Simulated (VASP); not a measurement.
# Si2Sb (P4/mbm) in VASP: further runs

The runs below take Si2Sb through single point, relaxation of cell and atoms, with PBE.

Everything below comes from runs of VASP 6.6.1. Logs are shortened: lines on timing, memory, paths and dates and some standing lists are left out, and cuts for length are marked.

## (1) The cell of the first run

Symmetry: P4/mbm, No. 127, tetragonal system. Conventional cell: a = 6.981 Å, b = 6.981 Å, c = 2.794 Å, α = 90.00°, β = 90.00°, γ = 90.00°. Si (site symmetry m2m) has 3 Si at 2.38 to 2.79 Å and 2 Sb at 2.78 Å within 3.1 Å. Sb (site symmetry 4/m) has 4 Si at 2.78 Å and 2 Sb at 2.79 Å within 3.7 Å.

The cell was generated, and may not be a known phase.

## (2) Single point, PBE

Input file INCAR:

```
SYSTEM = Si2Sb
  ALGO = Normal
  EDIFF = 1E-6
  ENCUT = 500
  GGA = PE
  GGA_COMPAT = .False.
  ISIF = 2
  ISMEAR = 0
  LASPH = .True.
  LCHARG = .False.
  LREAL = .False.
  LWAVE = .False.
  NBANDS = 22
  NELM = 120
  PREC = Accurate
  SIGMA = 0.1
```

Input file KPOINTS:

```
k-points
0
Gamma
  4 4 8
  0 0 0
```

Input file POSCAR:

```
Si2Sb
1.0
    6.9813937527      0.0000000000      0.0000000000
    0.0000000000      6.9813937527      0.0000000000
    0.0000000000      0.0000000000      2.7937535264
Si Sb
4 2
Direct
    0.1206107073      0.3793892927      0.0000000000
    0.3793892927      0.8793892927      0.0000000000
    0.8793892927      0.6206107073      0.0000000000
    0.6206107073      0.1206107073      0.0000000000
    0.0000000000      0.0000000000      0.0000000000
    0.5000000000      0.5000000000      0.0000000000
```

Potentials or basis: VASP PAW PBE potentials, release 64 (Si, Sb).

Command:

```sh
> cat potpaw_PBE.64/Si/POTCAR potpaw_PBE.64/Sb/POTCAR > POTCAR
> mpirun -np 1 vasp_std > vasp.out
```

OUTCAR:

```text
SYSTEM = Si2Sb
   EDIFF = 1E-6
   ENCUT = 500
   GGA = PE
   ISIF = 2
   ISMEAR = 0
   LASPH = .True.
   LREAL = .False.
   NELM = 120
   PREC = Accurate

 ion  position               nearest neighbor table
   1  0.121  0.379  0.000-   3 2.38   5 2.78   6 2.78
   2  0.379  0.879  0.000-   4 2.38   5 2.78   6 2.78
   3  0.879  0.621  0.000-   1 2.38   5 2.78   6 2.78
   4  0.621  0.121  0.000-   2 2.38   5 2.78   6 2.78
   5  0.000  0.000  0.000-   1 2.78   2 2.78   3 2.78   4 2.78
   6  0.500  0.500  0.000-   1 2.78   2 2.78   3 2.78   4 2.78

  LATTYP: Found a simple tetragonal cell.
 ALAT       =     6.9813937527
 C/A-ratio  =     0.4001713161

  Lattice vectors:

 A1 = (   6.9813937527,   0.0000000000,   0.0000000000)
 A2 = (   0.0000000000,   6.9813937527,   0.0000000000)
 A3 = (   0.0000000000,   0.0000000000,   2.7937535264)

Analysis of symmetry for initial positions (statically):
=====================================================================
 Subroutine PRICEL returns:
 Original cell was already a primitive cell.

 Routine SETGRP: Setting up the symmetry group for a
 simple tetragonal supercell.

 Subroutine GETGRP returns: Found 16 space group operations
 (whereof  8 operations were pure point group operations)
 out of a pool of 16 trial point group operations.

The static configuration has the point symmetry C_4h.
 The point group associated with its full space group is D_4h.

Analysis of symmetry for dynamics (positions and initial velocities):
=====================================================================
 Subroutine PRICEL returns:
 Original cell was already a primitive cell.

 Routine SETGRP: Setting up the symmetry group for a
 simple tetragonal supercell.

 Subroutine GETGRP returns: Found 16 space group operations
 (whereof  8 operations were pure point group operations)
 out of a pool of 16 trial point group operations.

The dynamic configuration has the point symmetry C_4h.
 The point group associated with its full space group is D_4h.

 Subroutine INISYM returns: Found 16 space group operations
 (whereof  8 operations are pure point group operations),
 and found     1 'primitive' translations

----------------------------------------------------------------------------------------

                                     Primitive cell

  volume of cell :     136.1672

  direct lattice vectors                    reciprocal lattice vectors
     6.981393753  0.000000000  0.000000000     0.143237874  0.000000000  0.000000000
     0.000000000  6.981393753  0.000000000     0.000000000  0.143237874  0.000000000
     0.000000000  0.000000000  2.793753526     0.000000000  0.000000000  0.357941383

  length of vectors
     6.981393753  6.981393753  2.793753526     0.143237874  0.143237874  0.357941383

  position of ions in fractional coordinates (direct lattice)
     0.120610707  0.379389293  0.000000000
     0.379389293  0.879389293  0.000000000
     0.879389293  0.620610707  0.000000000
     0.620610707  0.120610707  0.000000000
     0.000000000  0.000000000  0.000000000
     0.500000000  0.500000000  0.000000000

  ion indices of the primitive-cell ions
   primitive index   ion index
                 1           1
                 2           2
                 3           3
                 4           4
                 5           5
                 6           6

----------------------------------------------------------------------------------------

 KPOINTS: k-points

Automatic generation of k-mesh.
 Grid dimensions read from file:
 generate k-points for:    4    4    8

 Generating k-lattice:

  Cartesian coordinates                     Fractional coordinates (reciprocal lattice)
     0.035809469  0.000000000  0.000000000     0.250000000  0.000000000  0.000000000
     0.000000000  0.035809469  0.000000000     0.000000000  0.250000000  0.000000000
     0.000000000  0.000000000  0.044742673     0.000000000  0.000000000  0.125000000

  Length of vectors
     0.035809469  0.035809469  0.044742673

  Shift w.r.t. Gamma in fractional coordinates (k-lattice)
     0.000000000  0.000000000  0.000000000

 Subroutine IBZKPT returns following result:
 ===========================================

 Found     30 irreducible k-points:

 Following reciprocal coordinates:
            Coordinates               Weight
  0.000000  0.000000  0.000000      1.000000
  0.250000  0.000000  0.000000      4.000000
  0.500000  0.000000  0.000000      2.000000
  0.250000  0.250000  0.000000      4.000000
  0.500000  0.250000  0.000000      4.000000
  0.500000  0.500000  0.000000      1.000000
[... 16 lines left out ...]
  0.500000  0.250000  0.375000      8.000000
  0.500000  0.500000  0.375000      2.000000
 [... further k-points ...]
   k-points           NKPTS =     30   k-points in BZ     NKDIM =     30   number of bands    NBANDS=     22
   number of dos      NEDOS =    301   number of ions     NIONS =      6
   total plane-waves  NPLWV =  58320
   dimension x,y,z NGX =    54 NGY =   54 NGZ =   20
   dimension x,y,z NGXF=   108 NGYF=  108 NGZF=   40
   ions per type =               4   2
   NGX,Y,Z   is equivalent  to a cutoff of  12.86, 12.86, 11.90 a.u.
   NGXF,Y,Z  is equivalent  to a cutoff of  25.72, 25.72, 23.80 a.u.
 SYSTEM =  Si2Sb
   PREC   = accura    normal or accurate (medium, high low for compatibility)
   ISTART =      0    job   : 0-new  1-cont  2-samecut
   ICHARG =      2    charge: 1-file 2-atom 10-const
   ISPIN  =      1    spin polarized calculation?
   LNONCOLLINEAR =      F non collinear calculations
   LSORBIT =      F    spin-orbit coupling
   LASPH  =      T    aspherical Exc in radial PAW
   ENCUT  =  500.0 eV  36.75 Ry    6.06 a.u.  12.73 12.73  5.09*2*pi/ulx,y,z
   NELM   =    120;   NELMIN=  2; NELMDL= -5     # of ELM steps
   EDIFF  = 0.1E-05   stopping-criterion for ELM
   LREAL  =      F    real-space projection
   EDIFFG = 0.1E-04   stopping-criterion for IOM
   NSW    =      0    number of steps for IOM
   IBRION =     -1    ionic relax: 0-MD 1-quasi-New 2-CG
   NFREE  =      0    steps in history (QN), initial steepest desc. (CG)
   ISIF   =      2    stress and relaxation
   ISYM   =      2    0-nonsym 1-usesym 2-fastsym
   POTIM  = 0.5000    time-step for ionic-motion
   TEBEG  =    0.0;   TEEND  =   0.0 temperature during run
   PSTRESS=    0.0 pullay stress
   NELECT =      26.0000    total number of electrons
   NUPDOWN=      -1.0000    fix difference up-down
   EMIN   =  10.00;   EMAX   =-10.00  energy-range for DOS
   EFERMI =   0.00;   METHOD = LEGACY
   ISMEAR =     0;   SIGMA  =   0.10  broadening in eV -4-tet -1-fermi 0-gaus
   EFERMI_NEDOS =   21; number of points for ismear=-14 and -15
   IALGO  =     38    algorithm
   IMIX   =      4    mixing-type and parameters
     AMIX     =   0.40;   BMIX     =  1.00
     AMIX_MAG =   1.60;   BMIX_MAG =  1.00
  volume/ion in A,a.u.               =      22.69       153.15
  Fermi-wavevector in a.u.,A,eV,Ry     =   0.942704  1.781451 12.091362  0.888690
  Thomas-Fermi vector in A             =   2.070339
   LORBIT       =      0    0 simple, 1 ext, 2 COOP (PROOUT), +10 PAW based schemes
   GGA     = PE    functional components
   LHFCALC =     F    Hartree Fock is set to
   AEXX    =    0.0000 exact exchange contribution
   IVDW    =     0    specifies the selected vdW correction
   LEPSILON=     F    determine dielectric tensor
   LRPA    =     F    only Hartree local field effects (RPA)
 non-spin polarized calculation
 Gauss-broadening in eV      SIGMA  =   0.10
  energy-cutoff  :      500.00
  volume of cell :      136.17
 maximum number of plane-waves:      3482
 NGX is ok and might be reduce to    54

 number of electron      25.9999999 magnetization

 Free energy of the ion-electron system (eV)
  ---------------------------------------------------
  ext. energy  EPLUGINS =         0.00000000
  ---------------------------------------------------
  free energy    TOTEN  =       -26.88303463 eV

  energy without entropy =      -26.86930118  energy(sigma->0) =      -26.87616791

 E-fermi :   6.7954     XC(G=0):  -9.7255

 val. band max:        6.7350827844   @ k =   0.0000   0.0000   0.2500
 cond. band min:       6.8126918603   @ k =   0.2500   0.2500   0.1250
 fundamental gap:      0.0776090759
 Fermi energy:         6.7953613714

 k-point     1 :       0.0000    0.0000    0.0000
  band No.  band energies     occupation
      1      -5.8760      2.00000
      2      -4.7173      2.00000
      3      -2.7930      2.00000
      4      -1.5116      2.00000
      5      -1.4858      2.00000
      6      -1.4858      2.00000
[... 14 lines left out ...]
     21      13.4721      0.00000
     22      13.4920      0.00000

 k-point     2 :       0.2500    0.0000    0.0000
  band No.  band energies     occupation
      1      -5.7330      2.00000
      2      -4.8991      2.00000
      3      -2.9616      2.00000
      4      -2.1567      2.00000
      5      -1.0521      2.00000
      6      -0.9536      2.00000
[... 14 lines left out ...]
     21      13.2962      0.00000
     22      14.1170      0.00000

 k-point     3 :       0.5000    0.0000    0.0000
  band No.  band energies     occupation
      1      -5.3455      2.00000
      2      -5.3455      2.00000
      3      -2.7589      2.00000
      4      -2.7589      2.00000
      5      -0.7342      2.00000
      6      -0.7342      2.00000
[... 14 lines left out ...]
     21      13.8194      0.00000
     22      13.8194      0.00000
[... 476 lines left out ...]
 k-point    23 :       0.5000    0.2500    0.3750
  band No.  band energies     occupation
      1      -2.6720      2.00000
      2      -2.6720      2.00000
      3      -0.8381      2.00000
      4      -0.8381      2.00000
      5       2.3634      2.00000
      6       2.3634      2.00000
[... 14 lines left out ...]
     21      11.4314      0.00000
     22      11.4314      0.00000

 k-point    24 :       0.5000    0.5000    0.3750
  band No.  band energies     occupation
      1      -2.5403      2.00000
      2      -2.5403      2.00000
      3      -1.2113      2.00000
      4      -1.2113      2.00000
      5       3.2029      2.00000
      6       3.2029      2.00000
[... 14 lines left out ...]
     21      11.7611      0.00000
     22      11.7612      0.00000

 [... further k-points ...]

------------------------ aborting loop because EDIFF is reached ----------------------------------------

  FORCE on cell =-STRESS in cart. coord.  units (eV):
  Direction    XX          YY          ZZ          XY          YZ          ZX
  --------------------------------------------------------------------------------------
  -------------------------------------------------------------------------------------
  Total        0.2207303      0.2207303      0.0766697      0.0000000     -0.0000000      0.0000000
  in kB        2.5971686      2.5971686      0.9021150      0.0000000     -0.0000000      0.0000000
  external PRESSURE =       2.0321508 kB  Pullay stress =       0.0000000 kB

 VOLUME and BASIS-vectors are now :
 -----------------------------------------------------------------------------
  energy-cutoff  :      500.00
  volume of cell :      136.17
      direct lattice vectors                 reciprocal lattice vectors
     6.981393753  0.000000000  0.000000000     0.143237874  0.000000000  0.000000000
     0.000000000  6.981393753  0.000000000     0.000000000  0.143237874  0.000000000
     0.000000000  0.000000000  2.793753526     0.000000000  0.000000000  0.357941383

 POSITION                                       TOTAL-FORCE (eV/Angst)
 -----------------------------------------------------------------------------------
      0.84203      2.64867      0.00000        -0.016231      0.016231     -0.000000
      2.64867      6.13936      0.00000         0.016231      0.016231      0.000000
      6.13936      4.33273      0.00000         0.016231     -0.016231      0.000000
      4.33273      0.84203      0.00000        -0.016231     -0.016231      0.000000
      0.00000      0.00000      0.00000        -0.000000      0.000000      0.000000
      3.49070      3.49070      0.00000        -0.000000      0.000000      0.000000
 -----------------------------------------------------------------------------------
    total drift:                                0.000000     -0.000000     -0.000000

  FREE ENERGIE OF THE ION-ELECTRON SYSTEM (eV)
  ---------------------------------------------------
  free  energy   TOTEN  =       -26.8830346337 eV

  energy  without entropy=      -26.8693011776  energy(sigma->0) =      -26.87616791
```

Wall time 79 s (1 thread of AMD EPYC 7R13 (Zen 3), shared host); peak memory 0.23 GiB.

What came out:

| Property | Result |
| --- | --- |
| Free energy | -26.8830 eV |
| Pressure | 0.2 GPa |
| Largest force | 0.023 eV/Å |
| Band gap on the k mesh | zero (bands 13 and 14 overlap by 4.09 eV) |

Forces on the atoms (eV/Å):
```
Si  -0.016  0.016  0.000
Si   0.016  0.016  0.000
Si   0.016 -0.016  0.000
Si  -0.016 -0.016  0.000
Sb   0.000  0.000  0.000
Sb   0.000  0.000  0.000
```

Caveat: spin-orbit coupling is left out, which moves the levels of the heavy elements.

(Part 1 of 2 ends here.)

The gap in the log of VASP goes by the Fermi energy; the results here count the filled bands.